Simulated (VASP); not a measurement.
# FeSi2 (P4/mmm) in VASP: further runs

Runs on FeSi2. Level: PBEsol. Tasks: single point.

Program: VASP 6.6.1. These are calculated values, not measurements. Logs are shortened: lines on timing, memory, paths and dates and some standing lists are left out, and cuts for length are marked.

**1. The cell of the first run**

The structure is tetragonal, space group P4/mmm (No. 123). The conventional cell has a = 2.623 Å, b = 2.623 Å, c = 5.151 Å, α = 90.00°, β = 90.00°, γ = 90.00°. Fe (site symmetry 4/mmm) has 8 Si at 2.33 Å and 4 Fe at 2.62 Å within 3.1 Å. Si (site symmetry 4mm) has 4 Fe at 2.33 Å and 6 Si at 2.33 to 2.82 Å within 3.1 Å.

**2. Single point, PBEsol (biaxial strain in the a-b plane: -2.0 %, then relaxed in part)**

Contents of INCAR:

```
  ALGO = Normal
  EDIFF = 1E-7
  ENCUT = 520
  GGA = PS
  ISIF = 2
  ISMEAR = 0
  LASPH = T
  LCHARG = T
  LELF = T
  LREAL = F
  LVHAR = T
  LWAVE = F
  NBANDS = 15
  NELM = 80
  PREC = Accurate
  SIGMA = 0.1
```

Contents of KPOINTS:

```
k-points
0
Gamma
  16 16 8
```

Contents of POSCAR:

```
FeSi2
1.0
    2.6227559441      0.0000000000      0.0000000000
    0.0000000000      2.6227559441      0.0000000000
    0.0000000000      0.0000000000      5.1513503038
Fe Si
1 2
Direct
    0.0000000000      0.0000000000      0.0000000000
    0.5000000000      0.5000000000      0.2738005344
    0.5000000000      0.5000000000      0.7261994656
```

Potentials or basis: VASP PAW PBE potentials, release 64 (Fe, Si).

Run with:

```
$ cat potpaw_PBE.64/Fe/POTCAR potpaw_PBE.64/Si/POTCAR > POTCAR
$ mpirun -np 1 vasp_std > vasp.out
```

OUTCAR:

```text
EDIFF = 1E-7
   ENCUT = 520
   GGA = PS
   ISIF = 2
   ISMEAR = 0
   LASPH = T
   LREAL = F
   NELM = 80
   PREC = Accurate

 ion  position               nearest neighbor table
   1  0.000  0.000  0.000-   2 2.33   3 2.33   2 2.33   3 2.33   2 2.33   3 2.33   2 2.33   3 2.33

   2  0.500  0.500  0.274-   1 2.33   1 2.33   1 2.33   1 2.33   3 2.33   3 2.82
   3  0.500  0.500  0.726-   1 2.33   1 2.33   1 2.33   1 2.33   2 2.33   2 2.82

  LATTYP: Found a simple tetragonal cell.
 ALAT       =     2.6227559441
 C/A-ratio  =     1.9640982286

  Lattice vectors:

 A1 = (   2.6227559441,   0.0000000000,   0.0000000000)
 A2 = (   0.0000000000,   2.6227559441,   0.0000000000)
 A3 = (   0.0000000000,   0.0000000000,   5.1513503038)

Analysis of symmetry for initial positions (statically):
=====================================================================
 Subroutine PRICEL returns:
 Original cell was already a primitive cell.

 Routine SETGRP: Setting up the symmetry group for a
 simple tetragonal supercell.

 Subroutine GETGRP returns: Found 16 space group operations
 (whereof 16 operations were pure point group operations)
 out of a pool of 16 trial point group operations.

The static configuration has the point symmetry D_4h.

Analysis of symmetry for dynamics (positions and initial velocities):
=====================================================================
 Subroutine PRICEL returns:
 Original cell was already a primitive cell.

 Routine SETGRP: Setting up the symmetry group for a
 simple tetragonal supercell.

 Subroutine GETGRP returns: Found 16 space group operations
 (whereof 16 operations were pure point group operations)
 out of a pool of 16 trial point group operations.

The dynamic configuration has the point symmetry D_4h.

 Subroutine INISYM returns: Found 16 space group operations
 (whereof 16 operations are pure point group operations),
 and found     1 'primitive' translations

----------------------------------------------------------------------------------------

                                     Primitive cell

  volume of cell :      35.4354

  direct lattice vectors                    reciprocal lattice vectors
     2.622755944  0.000000000  0.000000000     0.381278328  0.000000000  0.000000000
     0.000000000  2.622755944  0.000000000     0.000000000  0.381278328  0.000000000
     0.000000000  0.000000000  5.151350304     0.000000000  0.000000000  0.194123859

  length of vectors
     2.622755944  2.622755944  5.151350304     0.381278328  0.381278328  0.194123859

  position of ions in fractional coordinates (direct lattice)
     0.000000000  0.000000000  0.000000000
     0.500000000  0.500000000  0.273800534
     0.500000000  0.500000000  0.726199466

  ion indices of the primitive-cell ions
   primitive index   ion index
                 1           1
                 2           2
                 3           3

----------------------------------------------------------------------------------------

 KPOINTS: k-points

Automatic generation of k-mesh.
 Grid dimensions read from file:
 generate k-points for:   16   16    8

 Generating k-lattice:

  Cartesian coordinates                     Fractional coordinates (reciprocal lattice)
     0.023829895  0.000000000  0.000000000     0.062500000  0.000000000  0.000000000
     0.000000000  0.023829895  0.000000000     0.000000000  0.062500000  0.000000000
     0.000000000  0.000000000  0.024265482     0.000000000  0.000000000  0.125000000

  Length of vectors
     0.023829895  0.023829895  0.024265482

  Shift w.r.t. Gamma in fractional coordinates (k-lattice)
     0.000000000  0.000000000  0.000000000

 Subroutine IBZKPT returns following result:
 ===========================================

 Found    225 irreducible k-points:

 Following reciprocal coordinates:
            Coordinates               Weight
  0.000000  0.000000  0.000000      1.000000
  0.062500  0.000000  0.000000      4.000000
  0.125000  0.000000  0.000000      4.000000
  0.187500  0.000000  0.000000      4.000000
  0.250000  0.000000  0.000000      4.000000
  0.312500  0.000000  0.000000      4.000000
[... 16 lines left out ...]
  0.437500  0.125000  0.000000      8.000000
  0.500000  0.125000  0.000000      4.000000
 [... further k-points ...]
   k-points           NKPTS =    225   k-points in BZ     NKDIM =    225   number of bands    NBANDS=     15
   number of dos      NEDOS =    301   number of ions     NIONS =      3
   total plane-waves  NPLWV =  16000
   dimension x,y,z NGX =    20 NGY =   20 NGZ =   40
   dimension x,y,z NGXF=    40 NGYF=   40 NGZF=   80
   ions per type =               1   2
   NGX,Y,Z   is equivalent  to a cutoff of  12.68, 12.68, 12.91 a.u.
   NGXF,Y,Z  is equivalent  to a cutoff of  25.35, 25.35, 25.82 a.u.
 SYSTEM =  unknown system
   PREC   = accura    normal or accurate (medium, high low for compatibility)
   ISTART =      0    job   : 0-new  1-cont  2-samecut
   ICHARG =      2    charge: 1-file 2-atom 10-const
   ISPIN  =      1    spin polarized calculation?
   LNONCOLLINEAR =      F non collinear calculations
   LSORBIT =      F    spin-orbit coupling
   LASPH  =      T    aspherical Exc in radial PAW
   ENCUT  =  520.0 eV  38.22 Ry    6.18 a.u.   4.88  4.88  9.58*2*pi/ulx,y,z
   NELM   =     80;   NELMIN=  2; NELMDL= -5     # of ELM steps
   EDIFF  = 0.1E-06   stopping-criterion for ELM
   LREAL  =      F    real-space projection
   EDIFFG = 0.1E-05   stopping-criterion for IOM
   NSW    =      0    number of steps for IOM
   IBRION =     -1    ionic relax: 0-MD 1-quasi-New 2-CG
   NFREE  =      0    steps in history (QN), initial steepest desc. (CG)
   ISIF   =      2    stress and relaxation
   ISYM   =      2    0-nonsym 1-usesym 2-fastsym
   POTIM  = 0.5000    time-step for ionic-motion
   TEBEG  =    0.0;   TEEND  =   0.0 temperature during run
   PSTRESS=    0.0 pullay stress
   NELECT =      16.0000    total number of electrons
   NUPDOWN=      -1.0000    fix difference up-down
   EMIN   =  10.00;   EMAX   =-10.00  energy-range for DOS
   EFERMI =   0.00;   METHOD = LEGACY
   ISMEAR =     0;   SIGMA  =   0.10  broadening in eV -4-tet -1-fermi 0-gaus
   EFERMI_NEDOS =   21; number of points for ismear=-14 and -15
   IALGO  =     38    algorithm
   IMIX   =      4    mixing-type and parameters
     AMIX     =   0.40;   BMIX     =  1.00
     AMIX_MAG =   1.60;   BMIX_MAG =  1.00
  volume/ion in A,a.u.               =      11.81        79.71
  Fermi-wavevector in a.u.,A,eV,Ry     =   1.255941  2.373384 21.461661  1.577388
  Thomas-Fermi vector in A             =   2.389673
   LORBIT       =      0    0 simple, 1 ext, 2 COOP (PROOUT), +10 PAW based schemes
   GGA     = PS    functional components
   LHFCALC =     F    Hartree Fock is set to
   AEXX    =    0.0000 exact exchange contribution
   IVDW    =     0    specifies the selected vdW correction
   LEPSILON=     F    determine dielectric tensor
   LRPA    =     F    only Hartree local field effects (RPA)
 non-spin polarized calculation
 Gauss-broadening in eV      SIGMA  =   0.10
  energy-cutoff  :      520.00
  volume of cell :       35.44
 maximum number of plane-waves:       984
 NGX is ok and might be reduce to    20
   NGX =  9   NGY =  9   NGZ = 19

 number of electron      15.9999996 magnetization

 Free energy of the ion-electron system (eV)
  ---------------------------------------------------
  ext. energy  EPLUGINS =         0.00000000
  ---------------------------------------------------
  free energy    TOTEN  =       -21.91230975 eV

  energy without entropy =      -21.90686763  energy(sigma->0) =      -21.90958869

 E-fermi :  10.4972     XC(G=0): -12.2772

 val. band max:       10.4952857313   @ k =   0.3750   0.1875   0.0000
 cond. band min:      10.5141949299   @ k =   0.3750   0.0000   0.0000
 fundamental gap:      0.0189091986
 Fermi energy:        10.4972326946

 k-point     1 :       0.0000    0.0000    0.0000
  band No.  band energies     occupation
      1      -3.8140      2.00000
      2       0.8414      2.00000
      3       2.1945      2.00000
      4       6.7683      2.00000
      5       8.5664      2.00000
      6       8.9921      2.00000
      7       8.9921      2.00000
      8      10.0021      2.00000
      9      15.6276      0.00000
     10      15.6276      0.00000
     11      16.4475      0.00000
     12      17.7231      0.00000
     13      18.5608      0.00000
     14      18.6650      0.00000
     15      20.5899      0.00000

 k-point     2 :       0.0625    0.0000    0.0000
  band No.  band energies     occupation
      1      -3.7302      2.00000
      2       0.9009      2.00000
      3       2.2760      2.00000
      4       6.7726      2.00000
      5       8.5694      2.00000
      6       8.9079      2.00000
      7       9.0077      2.00000
      8       9.9278      2.00000
      9      14.5908      0.00000
     10      15.7395      0.00000
     11      16.5509      0.00000
     12      17.9987      0.00000
     13      18.1907      0.00000
     14      19.0707      0.00000
     15      20.6189      0.00000
[... 365 lines left out ...]
      3       3.3089      2.00000
      4       5.6017      2.00000
      5       6.3810      2.00000
      6       7.6423      2.00000
      7       8.6102      2.00000
      8       9.6451      2.00000
      9      10.5457      0.49348
     10      12.1652      0.00000
     11      13.1699      0.00000
     12      15.9704      0.00000
     13      18.9587      0.00000
     14      19.9201      0.00000
     15      21.2276      0.00000

 k-point    24 :       0.5000    0.1250    0.0000
  band No.  band energies     occupation
      1       0.7588      2.00000
      2       2.5783      2.00000
      3       3.4797      2.00000
      4       5.8956      2.00000
      5       6.2169      2.00000
      6       7.4406      2.00000
      7       8.6432      2.00000
      8       9.6836      2.00000
      9      10.5634      0.34924
     10      11.9820      0.00000
     11      12.8914      0.00000
     12      16.1745      0.00000
     13      19.0684      0.00000
     14      19.7423      0.00000
     15      21.6076      0.00000

 [... further k-points ...]

------------------------ aborting loop because EDIFF is reached ----------------------------------------

  FORCE on cell =-STRESS in cart. coord.  units (eV):
  Direction    XX          YY          ZZ          XY          YZ          ZX
  --------------------------------------------------------------------------------------
  -------------------------------------------------------------------------------------
  Total        2.0770837      2.0770837      0.1253011      0.0000000      0.0000000      0.0000000
  in kB       93.9134385     93.9134385      5.6653734      0.0000000      0.0000000      0.0000000
  external PRESSURE =      64.4974168 kB  Pullay stress =       0.0000000 kB

 VOLUME and BASIS-vectors are now :
 -----------------------------------------------------------------------------
  energy-cutoff  :      520.00
  volume of cell :       35.44
      direct lattice vectors                 reciprocal lattice vectors
     2.622755944  0.000000000  0.000000000     0.381278328  0.000000000  0.000000000
     0.000000000  2.622755944  0.000000000     0.000000000  0.381278328  0.000000000
     0.000000000  0.000000000  5.151350304     0.000000000  0.000000000  0.194123859

 POSITION                                       TOTAL-FORCE (eV/Angst)
 -----------------------------------------------------------------------------------
      0.00000      0.00000      0.00000         0.000000      0.000000      0.000000
      1.31138      1.31138      1.41044        -0.000000      0.000000      0.025037
      1.31138      1.31138      3.74091         0.000000     -0.000000     -0.025037
 -----------------------------------------------------------------------------------
    total drift:                               -0.000000      0.000000      0.000000

  FREE ENERGIE OF THE ION-ELECTRON SYSTEM (eV)
  ---------------------------------------------------
  free  energy   TOTEN  =       -21.9123097540 eV

  energy  without entropy=      -21.9068676341  energy(sigma->0) =      -21.90958869
```

Run time: 76 s. Hardware: 1 thread of AMD EPYC 7R13 (Zen 3), shared host; peak memory 0.21 GiB.

What came out:

| Item | Value |
| --- | --- |
| Free energy | -21.9123 eV |
| Pressure | 6.4 GPa |
| Largest force | 0.025 eV/Å |
| Band gap on the k mesh | zero (bands 8 and 9 overlap by 0.53 eV) |

Forces on the atoms (eV/Å):
```
Fe   0.000  0.000  0.000
Si   0.000  0.000  0.025
Si   0.000  0.000 -0.025
```

Caveat: the cell differs from its parent crystal (biaxial strain in the a-b plane: -2.0 %, then relaxed in part); the stress differs along the axes, from 1 to 9 GPa; the PAW data sets were made with another functional, which shifts forces and pressure a little; the run has no spin polarisation.

(Part 1 of 2 ends here.)
